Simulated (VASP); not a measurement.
# CsCl (Fm-3m) in VASP: single point with PBEsol

Aim: the single point of CsCl with PBEsol.

Program: VASP 6.6.1. These are calculated values, not measurements. Logs are shortened: lines on timing, memory, paths and dates and some standing lists are left out, and cuts for length are marked.

### Step 1. The cell of the first run

It takes space group Fm-3m (No. 225, cubic). Conventional cell: a = 7.020 Å, b = 7.020 Å, c = 7.020 Å, α = 90.00°, β = 90.00°, γ = 90.00°. Cs (site symmetry m-3m) has 6 Cl at 3.51 Å within 4.6 Å. Cl (site symmetry m-3m) has 6 Cs at 3.51 Å within 4.6 Å.

### Step 2. Single point, PBEsol

File INCAR:

```
ALGO = Normal
EDIFF = 1E-6
ENCUT = 500
GGA = PS
GGA_COMPAT = F
ISIF = 2
ISMEAR = 0
LASPH = T
LCHARG = F
LREAL = F
LWAVE = F
NBANDS = 15
NELM = 120
PREC = Accurate
SIGMA = 0.05
```

File KPOINTS:

```
k-points
0
Gamma
  6 6 6
```

File POSCAR:

```
CsCl
1.0
    0.0000000000      3.5100000000      3.5100000000
    3.5100000000      0.0000000000      3.5100000000
    3.5100000000      3.5100000000      0.0000000000
Cs Cl
1 1
Direct
    0.0000000000      0.0000000000      0.0000000000
    0.5000000000      0.5000000000      0.5000000000
```

Potentials or basis: VASP PAW PBE potentials, release 64 (Cs_sv, Cl).

On the command line:

```
$ cat potpaw_PBE.64/Cs_sv/POTCAR potpaw_PBE.64/Cl/POTCAR > POTCAR
$ mpirun -np 1 vasp_std > vasp.out
```

OUTCAR:

```text
EDIFF = 1E-6
   ENCUT = 500
   GGA = PS
   ISIF = 2
   ISMEAR = 0
   LASPH = T
   LREAL = F
   NELM = 120
   PREC = Accurate

 ion  position               nearest neighbor table
   1  0.000  0.000  0.000-
   2  0.500  0.500  0.500-

  LATTYP: Found a face centered cubic cell.
 ALAT       =     7.0200000000

  Lattice vectors:

 A1 = (   0.0000000000,   3.5100000000,   3.5100000000)
 A2 = (   3.5100000000,   0.0000000000,   3.5100000000)
 A3 = (   3.5100000000,   3.5100000000,   0.0000000000)

Analysis of symmetry for initial positions (statically):
=====================================================================
 Subroutine PRICEL returns:
 Original cell was already a primitive cell.

 Routine SETGRP: Setting up the symmetry group for a
 face centered cubic supercell.

 Subroutine GETGRP returns: Found 48 space group operations
 (whereof 48 operations were pure point group operations)
 out of a pool of 48 trial point group operations.

The static configuration has the point symmetry O_h .

Analysis of symmetry for dynamics (positions and initial velocities):
=====================================================================
 Subroutine PRICEL returns:
 Original cell was already a primitive cell.

 Routine SETGRP: Setting up the symmetry group for a
 face centered cubic supercell.

 Subroutine GETGRP returns: Found 48 space group operations
 (whereof 48 operations were pure point group operations)
 out of a pool of 48 trial point group operations.

The dynamic configuration has the point symmetry O_h .

 Subroutine INISYM returns: Found 48 space group operations
 (whereof 48 operations are pure point group operations),
 and found     1 'primitive' translations

----------------------------------------------------------------------------------------

                                     Primitive cell

  volume of cell :      86.4871

  direct lattice vectors                    reciprocal lattice vectors
     0.000000000  3.510000000  3.510000000    -0.142450142  0.142450142  0.142450142
     3.510000000  0.000000000  3.510000000     0.142450142 -0.142450142  0.142450142
     3.510000000  3.510000000  0.000000000     0.142450142  0.142450142 -0.142450142

  length of vectors
     4.963889604  4.963889604  4.963889604     0.246730884  0.246730884  0.246730884

  position of ions in fractional coordinates (direct lattice)
     0.000000000  0.000000000  0.000000000
     0.500000000  0.500000000  0.500000000

  ion indices of the primitive-cell ions
   primitive index   ion index
                 1           1
                 2           2

----------------------------------------------------------------------------------------

 KPOINTS: k-points

Automatic generation of k-mesh.
 Grid dimensions read from file:
 generate k-points for:    6    6    6

 Generating k-lattice:

  Cartesian coordinates                     Fractional coordinates (reciprocal lattice)
    -0.023741690  0.023741690  0.023741690     0.166666667  0.000000000  0.000000000
     0.023741690 -0.023741690  0.023741690     0.000000000  0.166666667  0.000000000
     0.023741690  0.023741690 -0.023741690     0.000000000  0.000000000  0.166666667

  Length of vectors
     0.041121814  0.041121814  0.041121814

  Shift w.r.t. Gamma in fractional coordinates (k-lattice)
     0.000000000  0.000000000  0.000000000

 Subroutine IBZKPT returns following result:
 ===========================================

 Found     16 irreducible k-points:

 Following reciprocal coordinates:
            Coordinates               Weight
  0.000000  0.000000  0.000000      1.000000
  0.166667  0.000000  0.000000      8.000000
  0.333333  0.000000  0.000000      8.000000
  0.500000  0.000000  0.000000      4.000000
  0.166667  0.166667  0.000000      6.000000
  0.333333  0.166667  0.000000     24.000000
[... 8 lines left out ...]
 -0.333333  0.333333  0.166667     24.000000
 -0.333333  0.500000  0.166667     12.000000
   k-points           NKPTS =     16   k-points in BZ     NKDIM =     16   number of bands    NBANDS=     15
   number of dos      NEDOS =    301   number of ions     NIONS =      2
   total plane-waves  NPLWV =  46656
   dimension x,y,z NGX =    36 NGY =   36 NGZ =   36
   dimension x,y,z NGXF=    72 NGYF=   72 NGZF=   72
   ions per type =               1   1
   NGX,Y,Z   is equivalent  to a cutoff of  12.06, 12.06, 12.06 a.u.
   NGXF,Y,Z  is equivalent  to a cutoff of  24.11, 24.11, 24.11 a.u.
 SYSTEM =  unknown system
   PREC   = accura    normal or accurate (medium, high low for compatibility)
   ISTART =      0    job   : 0-new  1-cont  2-samecut
   ICHARG =      2    charge: 1-file 2-atom 10-const
   ISPIN  =      1    spin polarized calculation?
   LNONCOLLINEAR =      F non collinear calculations
   LSORBIT =      F    spin-orbit coupling
   LASPH  =      T    aspherical Exc in radial PAW
   ENCUT  =  500.0 eV  36.75 Ry    6.06 a.u.   9.05  9.05  9.05*2*pi/ulx,y,z
   NELM   =    120;   NELMIN=  2; NELMDL= -5     # of ELM steps
   EDIFF  = 0.1E-05   stopping-criterion for ELM
   LREAL  =      F    real-space projection
   EDIFFG = 0.1E-04   stopping-criterion for IOM
   NSW    =      0    number of steps for IOM
   IBRION =     -1    ionic relax: 0-MD 1-quasi-New 2-CG
   NFREE  =      0    steps in history (QN), initial steepest desc. (CG)
   ISIF   =      2    stress and relaxation
   ISYM   =      2    0-nonsym 1-usesym 2-fastsym
   POTIM  = 0.5000    time-step for ionic-motion
   TEBEG  =    0.0;   TEEND  =   0.0 temperature during run
   PSTRESS=    0.0 pullay stress
   NELECT =      16.0000    total number of electrons
   NUPDOWN=      -1.0000    fix difference up-down
   EMIN   =  10.00;   EMAX   =-10.00  energy-range for DOS
   EFERMI =   0.00;   METHOD = LEGACY
   ISMEAR =     0;   SIGMA  =   0.05  broadening in eV -4-tet -1-fermi 0-gaus
   EFERMI_NEDOS =   21; number of points for ismear=-14 and -15
   IALGO  =     38    algorithm
   IMIX   =      4    mixing-type and parameters
     AMIX     =   0.40;   BMIX     =  1.00
     AMIX_MAG =   1.60;   BMIX_MAG =  1.00
  volume/ion in A,a.u.               =      43.24       291.82
  Fermi-wavevector in a.u.,A,eV,Ry     =   0.932820  1.762774 11.839145  0.870153
  Thomas-Fermi vector in A             =   2.059457
   LORBIT       =      0    0 simple, 1 ext, 2 COOP (PROOUT), +10 PAW based schemes
   GGA     = PS    functional components
   LHFCALC =     F    Hartree Fock is set to
   AEXX    =    0.0000 exact exchange contribution
   IVDW    =     0    specifies the selected vdW correction
   LEPSILON=     F    determine dielectric tensor
   LRPA    =     F    only Hartree local field effects (RPA)
 non-spin polarized calculation
 Gauss-broadening in eV      SIGMA  =   0.05
  energy-cutoff  :      500.00
  volume of cell :       86.49
 maximum number of plane-waves:      2210
   NGX = 19   NGY = 19   NGZ = 19

 number of electron      15.9999999 magnetization

 Free energy of the ion-electron system (eV)
  ---------------------------------------------------
  ext. energy  EPLUGINS =         0.00000000
  ---------------------------------------------------
  free energy    TOTEN  =        -6.86361282 eV

  energy without entropy =       -6.86361282  energy(sigma->0) =       -6.86361282

 E-fermi :  -1.3928     XC(G=0):  -7.3512

 val. band max:       -1.6688022036   @ k =   0.5000   0.5000   0.0000
 cond. band min:       3.0953813908   @ k =   0.0000   0.0000   0.0000
 fundamental gap:      4.7641835944
 Fermi energy:        -1.3927863988

 k-point     1 :       0.0000    0.0000    0.0000
  band No.  band energies     occupation
      1     -20.6315      2.00000
      2     -13.5162      2.00000
      3      -7.3326      2.00000
      4      -7.3326      2.00000
      5      -7.3326      2.00000
      6      -1.6853      2.00000
      7      -1.6853      2.00000
      8      -1.6853      2.00000
      9       3.0954      0.00000
     10       5.2856      0.00000
     11       5.2856      0.00000
     12       5.2856      0.00000
     13       6.1822      0.00000
     14       6.1822      0.00000
     15       9.0235      0.00000

 k-point     2 :       0.1667    0.0000    0.0000
  band No.  band energies     occupation
      1     -20.6233      2.00000
      2     -13.5307      2.00000
      3      -7.3611      2.00000
      4      -7.3358      2.00000
      5      -7.3358      2.00000
      6      -1.8742      2.00000
      7      -1.7786      2.00000
      8      -1.7786      2.00000
      9       3.6671      0.00000
     10       5.1723      0.00000
     11       5.5883      0.00000
     12       5.5883      0.00000
     13       6.5706      0.00000
     14       6.5706      0.00000
     15       9.9343      0.00000

 k-point     3 :       0.3333    0.0000    0.0000
  band No.  band energies     occupation
      1     -20.6068      2.00000
      2     -13.5597      2.00000
      3      -7.4179      2.00000
      4      -7.3419      2.00000
      5      -7.3419      2.00000
      6      -2.1886      2.00000
      7      -1.9538      2.00000
      8      -1.9538      2.00000
      9       4.8413      0.00000
     10       5.3410      0.00000
     11       6.3821      0.00000
     12       6.3821      0.00000
     13       7.5727      0.00000
     14       7.5727      0.00000
     15      10.1928      0.00000
[... 199 lines left out ...]
 k-point    15 :      -0.3333    0.3333    0.1667
  band No.  band energies     occupation
      1     -20.5919      2.00000
      2     -13.5474      2.00000
      3      -7.5750      2.00000
      4      -7.5580      2.00000
      5      -7.3620      2.00000
      6      -2.1039      2.00000
      7      -1.8131      2.00000
      8      -1.7832      2.00000
      9       5.1659      0.00000
     10       5.2817      0.00000
     11       6.4915      0.00000
     12       7.4899      0.00000
     13       8.0114      0.00000
     14       8.3624      0.00000
     15       9.3033      0.00000

 k-point    16 :      -0.3333    0.5000    0.1667
  band No.  band energies     occupation
      1     -20.5899      2.00000
      2     -13.5338      2.00000
      3      -7.6852      2.00000
      4      -7.5609      2.00000
      5      -7.3953      2.00000
      6      -1.9752      2.00000
      7      -1.6970      2.00000
      8      -1.6904      2.00000
      9       4.4011      0.00000
     10       5.9976      0.00000
     11       6.0904      0.00000
     12       7.5741      0.00000
     13       7.8709      0.00000
     14       8.5384      0.00000
     15       9.4476      0.00000

------------------------ aborting loop because EDIFF is reached ----------------------------------------

  FORCE on cell =-STRESS in cart. coord.  units (eV):
  Direction    XX          YY          ZZ          XY          YZ          ZX
  --------------------------------------------------------------------------------------
  -------------------------------------------------------------------------------------
  Total       -0.3585891     -0.3585891     -0.3585891      0.0000000      0.0000000      0.0000000
  in kB       -6.6428780     -6.6428780     -6.6428780      0.0000000      0.0000000      0.0000000
  external PRESSURE =      -6.6428780 kB  Pullay stress =       0.0000000 kB

 VOLUME and BASIS-vectors are now :
 -----------------------------------------------------------------------------
  energy-cutoff  :      500.00
  volume of cell :       86.49
      direct lattice vectors                 reciprocal lattice vectors
     0.000000000  3.510000000  3.510000000    -0.142450142  0.142450142  0.142450142
     3.510000000  0.000000000  3.510000000     0.142450142 -0.142450142  0.142450142
     3.510000000  3.510000000  0.000000000     0.142450142  0.142450142 -0.142450142

 POSITION                                       TOTAL-FORCE (eV/Angst)
 -----------------------------------------------------------------------------------
      0.00000      0.00000      0.00000         0.000000      0.000000      0.000000
      3.51000      3.51000      3.51000        -0.000000     -0.000000     -0.000000
 -----------------------------------------------------------------------------------
    total drift:                                0.000000      0.000000      0.000000

  FREE ENERGIE OF THE ION-ELECTRON SYSTEM (eV)
  ---------------------------------------------------
  free  energy   TOTEN  =        -6.8636128184 eV

  energy  without entropy=       -6.8636128184  energy(sigma->0) =       -6.86361282
```

Run time: 19 s. Hardware: 1 thread of Intel Xeon Platinum 8375C at 2.90GHz (Ice Lake), shared host; peak memory 0.2 GiB.

Results:

```
Free energy            : -6.8636 eV
Pressure               : -0.7 GPa
Band gap on the k mesh : 4.76 eV (least direct gap 4.78 eV)
```

Caveat: the PAW data sets were made with another functional, which shifts forces and pressure a little; spin-orbit coupling is left out, which moves the levels of the heavy elements.
